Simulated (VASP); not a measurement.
# CsCl (Pm-3m) in VASP: a series of runs

Runs on CsCl. Level: LDA. Tasks: elastic constants.

Program: VASP 6.6.1. These are calculated values, not measurements. Logs are shortened: lines on timing, memory, paths and dates and some standing lists are left out, and cuts for length are marked.

### 1 The cell of the first run

Symmetry: Pm-3m, No. 221, cubic system. The conventional cell has a = 3.788 Å, b = 3.788 Å, c = 3.788 Å, α = 90.00°, β = 90.00°, γ = 90.00°. Cs (site symmetry m-3m) has 8 Cl at 3.28 Å and 6 Cs at 3.79 Å within 4.3 Å. Cl (site symmetry m-3m) has 8 Cs at 3.28 Å and 6 Cl at 3.79 Å within 4.3 Å.

### 2 Elastic constants, LDA

File INCAR:

```
SYSTEM = CsCl
PREC = Accurate
ENCUT = 500
EDIFF = 1E-8
ISMEAR = 0
SIGMA = 0.01
LREAL = .FALSE.
LASPH = .TRUE.
NELM = 120
ALGO = Normal
ISIF = 3
LWAVE = .FALSE.
LCHARG = .FALSE.
GGA = CA
NBANDS = 15
IBRION = 6
NFREE = 2
POTIM = 0.015
NSW = 1
GGA_COMPAT = .FALSE.
```

File KPOINTS:

```
regular mesh
0
G
  6 6 6
  0 0 0
```

File POSCAR:

```
CsCl
1.0
    3.7881794895      0.0000000000      0.0000000000
    0.0000000000      3.7881794895      0.0000000000
    0.0000000000      0.0000000000      3.7881794895
Cs Cl
1 1
Direct
    0.0000000000      0.0000000000      0.0000000000
    0.5000000000      0.5000000000      0.5000000000
```

Potentials or basis: VASP PAW LDA potentials, release 64 (Cs_sv, Cl).

On the command line:

```
cat potpaw_LDA.64/Cs_sv/POTCAR potpaw_LDA.64/Cl/POTCAR > POTCAR
mpirun -np 1 vasp_std > vasp.out
```

OUTCAR:

```text
SYSTEM = CsCl
   PREC = Accurate
   ENCUT = 500
   EDIFF = 1E-8
   ISMEAR = 0
   LREAL = .FALSE.
   LASPH = .TRUE.
   NELM = 120
   ISIF = 3
   GGA = CA
   IBRION = 6
   NFREE = 2
   POTIM = 0.015
   NSW = 1

 ion  position               nearest neighbor table
   1  0.000  0.000  0.000-
   2  0.500  0.500  0.500-

  LATTYP: Found a simple cubic cell.
 ALAT       =     3.7881794895

  Lattice vectors:

 A1 = (   3.7881794895,   0.0000000000,   0.0000000000)
 A2 = (   0.0000000000,   3.7881794895,   0.0000000000)
 A3 = (   0.0000000000,   0.0000000000,   3.7881794895)

Analysis of symmetry for initial positions (statically):
=====================================================================
 Subroutine PRICEL returns:
 Original cell was already a primitive cell.

 Routine SETGRP: Setting up the symmetry group for a
 simple cubic supercell.

 Subroutine GETGRP returns: Found 48 space group operations
 (whereof 48 operations were pure point group operations)
 out of a pool of 48 trial point group operations.

The static configuration has the point symmetry O_h .

Analysis of symmetry for dynamics (positions and initial velocities):
=====================================================================
 Subroutine PRICEL returns:
 Original cell was already a primitive cell.

 Routine SETGRP: Setting up the symmetry group for a
 simple cubic supercell.

 Subroutine GETGRP returns: Found 48 space group operations
 (whereof 48 operations were pure point group operations)
 out of a pool of 48 trial point group operations.

The dynamic configuration has the point symmetry O_h .

 Subroutine INISYM returns: Found 48 space group operations
 (whereof 48 operations are pure point group operations),
 and found     1 'primitive' translations

----------------------------------------------------------------------------------------

                                     Primitive cell

  volume of cell :      54.3615

  direct lattice vectors                    reciprocal lattice vectors
     3.788179490  0.000000000  0.000000000     0.263979044  0.000000000  0.000000000
     0.000000000  3.788179490  0.000000000     0.000000000  0.263979044  0.000000000
     0.000000000  0.000000000  3.788179490     0.000000000  0.000000000  0.263979044

  length of vectors
     3.788179490  3.788179490  3.788179490     0.263979044  0.263979044  0.263979044

  position of ions in fractional coordinates (direct lattice)
     0.000000000  0.000000000  0.000000000
     0.500000000  0.500000000  0.500000000

  ion indices of the primitive-cell ions
   primitive index   ion index
                 1           1
                 2           2

----------------------------------------------------------------------------------------

 KPOINTS: regular mesh

Automatic generation of k-mesh.
 Grid dimensions read from file:
 generate k-points for:    6    6    6

 Generating k-lattice:

  Cartesian coordinates                     Fractional coordinates (reciprocal lattice)
     0.043996507  0.000000000  0.000000000     0.166666667  0.000000000  0.000000000
     0.000000000  0.043996507  0.000000000     0.000000000  0.166666667  0.000000000
     0.000000000  0.000000000  0.043996507     0.000000000  0.000000000  0.166666667

  Length of vectors
     0.043996507  0.043996507  0.043996507

  Shift w.r.t. Gamma in fractional coordinates (k-lattice)
     0.000000000  0.000000000  0.000000000

 Subroutine IBZKPT returns following result:
 ===========================================

 Found     20 irreducible k-points:

 Following reciprocal coordinates:
            Coordinates               Weight
  0.000000  0.000000  0.000000      1.000000
  0.166667  0.000000  0.000000      6.000000
  0.333333  0.000000  0.000000      6.000000
  0.500000  0.000000  0.000000      3.000000
  0.166667  0.166667  0.000000     12.000000
  0.333333  0.166667  0.000000     24.000000
[... 12 lines left out ...]
  0.500000  0.500000  0.333333      6.000000
  0.500000  0.500000  0.500000      1.000000
[... 40 lines left out ...]
  Fermi-wavevector in a.u.,A,eV,Ry     =   1.088974  2.057863 16.134672  1.185865
  Thomas-Fermi vector in A             =   2.225167
   LORBIT       =      0    0 simple, 1 ext, 2 COOP (PROOUT), +10 PAW based schemes
   GGA     = CA    functional components
   LHFCALC =     F    Hartree Fock is set to
   AEXX    =    0.0000 exact exchange contribution
   IVDW    =     0    specifies the selected vdW correction
   LEPSILON=     F    determine dielectric tensor
   LRPA    =     F    only Hartree local field effects (RPA)
 finite differences with symmetry
 non-spin polarized calculation
 Gauss-broadening in eV      SIGMA  =   0.01
  energy-cutoff  :      500.00
  volume of cell :       54.36
 maximum number of plane-waves:      1409
 NGX is ok and might be reduce to    28
   NGX = 13   NGY = 13   NGZ = 13

--------------------------------------- Ionic step        1  -------------------------------------------

 number of electron      16.0000002 magnetization

 Free energy of the ion-electron system (eV)
  ---------------------------------------------------
  ext. energy  EPLUGINS =         0.00000000
  ---------------------------------------------------
  free energy    TOTEN  =        -7.18753202 eV

  energy without entropy =       -7.18753202  energy(sigma->0) =       -7.18753202

------------------------ aborting loop because EDIFF is reached ----------------------------------------

  FORCE on cell =-STRESS in cart. coord.  units (eV):
  Direction    XX          YY          ZZ          XY          YZ          ZX
  --------------------------------------------------------------------------------------
  -------------------------------------------------------------------------------------
  Total        1.7793928      1.7793928      1.7793928     -0.0000000     -0.0000000     -0.0000000
  in kB       52.4433904     52.4433904     52.4433904     -0.0000000     -0.0000000     -0.0000000
  external PRESSURE =      52.4433904 kB  Pullay stress =       0.0000000 kB
[... 89 lines left out ...]
  FREE ENERGIE OF THE ION-ELECTRON SYSTEM (eV)
  ---------------------------------------------------
  free  energy   TOTEN  =        -7.1580065535 eV

  energy  without entropy=       -7.1580065535  energy(sigma->0) =       -7.15800655

[... ionic steps 4 to 14 ...]

--------------------------------------- Ionic step       15  -------------------------------------------

 number of electron      16.0000000 magnetization

------------------------ aborting loop because EDIFF is reached ----------------------------------------
[... 67 lines left out ...]
--------------------------------------- Ionic step       17  -------------------------------------------

 number of electron      16.0000003 magnetization

 Free energy of the ion-electron system (eV)
  ---------------------------------------------------
  ext. energy  EPLUGINS =         0.00000000
  ---------------------------------------------------
  free energy    TOTEN  =        -7.18723898 eV

  energy without entropy =       -7.18723898  energy(sigma->0) =       -7.18723898

 E-fermi :   1.3170     XC(G=0):  -9.7515

 val. band max:        1.2581651873   @ k =   0.0000   0.0000   0.0000
 cond. band min:       5.8958349993   @ k =   0.0000   0.0000   0.0000
 fundamental gap:      4.6376698120
 Fermi energy:         1.3169836949

 k-point     1 :       0.0000    0.0000    0.0000
  band No.  band energies     occupation
      1     -18.0603      2.00000
      2     -11.2944      2.00000
      3      -4.2991      2.00000
      4      -4.2991      2.00000
      5      -4.2989      2.00000
      6       1.2576      2.00000
      7       1.2582      2.00000
      8       1.2582      2.00000
      9       5.8958      0.00000
     10       5.8969      0.00000
     11       7.5040      0.00000
     12      11.9588      0.00000
     13      11.9595      0.00000
     14      11.9595      0.00000
[... 401 lines left out ...]
      2     -11.3818      2.00000
      3      -4.7590      2.00000
      4      -4.2734      2.00000
      5      -4.1317      2.00000
      6       0.3180      2.00000
      7       1.0147      2.00000
      8       1.0983      2.00000
      9       6.7000      0.00000
     10       7.4152      0.00000
     11       8.6980      0.00000
     12      10.9330      0.00000
     13      11.3505      0.00000
     14      12.7944      0.00000
     15      14.0615      0.00000

 [... further k-points ...]

------------------------ aborting loop because EDIFF is reached ----------------------------------------

  FORCE on cell =-STRESS in cart. coord.  units (eV):
  Direction    XX          YY          ZZ          XY          YZ          ZX
  --------------------------------------------------------------------------------------
  -------------------------------------------------------------------------------------
  Total        1.7793742      1.7807193      1.7807193      0.0000000      0.0000000      0.0000000
  in kB       52.4428444     52.4824871     52.4824871      0.0000000      0.0000000      0.0000000
  external PRESSURE =      52.4692729 kB  Pullay stress =       0.0000000 kB
[... 17 lines left out ...]
  FREE ENERGIE OF THE ION-ELECTRON SYSTEM (eV)
  ---------------------------------------------------
  free  energy   TOTEN  =        -7.1872389780 eV

  energy  without entropy=       -7.1872389780  energy(sigma->0) =       -7.18723898

 INTERNAL STRAIN TENSORS FROM STRAINED CELLS
 ============================================

 INTERNAL STRAIN TENSOR FOR ION    1 for displacements in x,y,z  (eV/Angst):
          X           Y           Z          XY          YZ          ZX
  --------------------------------------------------------------------------------
  x     0.00000     0.00000     0.00000     0.00000     0.00000     0.00000
  y     0.00000     0.00000     0.00000     0.00000     0.00000     0.00000
  z     0.00000     0.00000     0.00000     0.00000     0.00000     0.00000

 INTERNAL STRAIN TENSORS FROM DISPLACED ATOMS
 ============================================

 INTERNAL STRAIN TENSOR FOR ION    1 for displacements in x,y,z  (eV/Angst):
          X           Y           Z          XY          YZ          ZX
  --------------------------------------------------------------------------------
  x     0.00000     0.00000     0.00000     0.00000     0.00000     0.00000
  y     0.00000     0.00000     0.00000     0.00000     0.00000     0.00000
  z     0.00000     0.00000     0.00000     0.00000     0.00000     0.00000

 INTERNAL STRAIN TENSOR FOR ION    2 for displacements in x,y,z  (eV/Angst):
          X           Y           Z          XY          YZ          ZX
  --------------------------------------------------------------------------------
  x     0.00000     0.00000     0.00000     0.00000     0.00000     0.00000
  y     0.00000     0.00000     0.00000     0.00000     0.00000     0.00000
  z     0.00000     0.00000     0.00000     0.00000     0.00000     0.00000

 Eigenvectors and eigenvalues of the dynamical matrix
 ----------------------------------------------------

   1 f  =    4.780496 THz    30.036741 2PiTHz  159.460178 cm-1    19.770533 meV
             X         Y         Z           dx          dy          dz
      0.000000  0.000000  0.000000    -0.459683    0.000000    0.000000
      1.894090  1.894090  1.894090     0.888083    0.000000    0.000000
[... 21 lines left out ...]
   6 f/i=    0.004228 THz     0.026564 2PiTHz    0.141024 cm-1     0.017485 meV
             X         Y         Z           dx          dy          dz
      0.000000  0.000000  0.000000     0.000000    0.000000    0.888083
      1.894090  1.894090  1.894090     0.000000    0.000000    0.459683

--------------------------------------------------------------------------------------------------------

 ELASTIC MODULI CONTR FROM IONIC RELAXATION (kBar)
 Direction    XX          YY          ZZ          XY          YZ          ZX
 --------------------------------------------------------------------------------
 XX           0.0000      0.0000      0.0000      0.0000      0.0000      0.0000
 YY           0.0000      0.0000      0.0000      0.0000      0.0000      0.0000
 ZZ           0.0000      0.0000      0.0000      0.0000      0.0000      0.0000
 XY           0.0000      0.0000      0.0000      0.0000      0.0000      0.0000
 YZ           0.0000      0.0000      0.0000      0.0000      0.0000      0.0000
 ZX           0.0000      0.0000      0.0000      0.0000      0.0000      0.0000
 --------------------------------------------------------------------------------

 TOTAL ELASTIC MODULI (kBar)
 Direction    XX          YY          ZZ          XY          YZ          ZX
 --------------------------------------------------------------------------------
 XX         671.5259    337.0280    337.0280      0.0000      0.0000     -0.0000
 YY         337.0280    671.5259    337.0280      0.0000      0.0000     -0.0000
 ZZ         337.0280    337.0280    671.5259      0.0000     -0.0000     -0.0000
 XY           0.0000      0.0000      0.0000    315.6678      0.0000      0.0000
 YZ           0.0000      0.0000     -0.0000      0.0000    315.6678      0.0000
 ZX          -0.0000     -0.0000     -0.0000      0.0000      0.0000    315.6678
 --------------------------------------------------------------------------------
```

Run time: 7.8 min. Hardware: 1 thread of Oxide Virtual Turin-like, shared host; peak memory 0.2 GiB.

Results:

```yaml
Elastic_constants_C11_C12_C44: 72, 39, 32 GPa
Voigt_bulk_modulus: 50 GPa
Highest_phonon_frequency_at_Γ_LO-TO_splitting_left_out: 159 cm⁻¹
```

Phonon frequencies in cm⁻¹ (negative: imaginary):
| q point | frequencies |
| --- | --- |
| (0.000, 0.000, 0.000) | 0 0 0 159 159 159 |

Elastic tensor in Voigt notation (GPa, in the Cartesian axes of the cell as first typed):
```
72 39 39  0  0  0
39 72 39  0  0  0
39 39 72  0  0  0
 0  0  0 32  0  0
 0  0  0  0 32  0
 0  0  0  0  0 32
```

Clamped-ion elastic tensor (GPa):
```
72 39 39  0  0  0
39 72 39  0  0  0
39 39 72  0  0  0
 0  0  0 32  0  0
 0  0  0  0 32  0
 0  0  0  0  0 32
```

Pressure term: the cell is under a pressure of 5.2 GPa, the mean of the first three numbers on the first "in kB" line of OUTCAR. VASP's IBRION = 6 tables leave the pressure out of the nine constants of the upper-left block (C11, C12, …, C33). This is a convention, and it matters only for a stressed cell: the moduli and the test of stability need the slopes of stress against strain, which include it. So 5.2 GPa was added to those nine, and the others, such as C44, are unchanged. That makes C11 72 GPa in place of 67, and the Voigt bulk modulus 50 GPa in place of 45. The table in the OUTCAR excerpt is as VASP printed it.

Caveat: the cell is under stress, which shifts elastic constants; spin-orbit coupling is left out, which moves the levels of the heavy elements.

(Continued in part 2 of 2.)
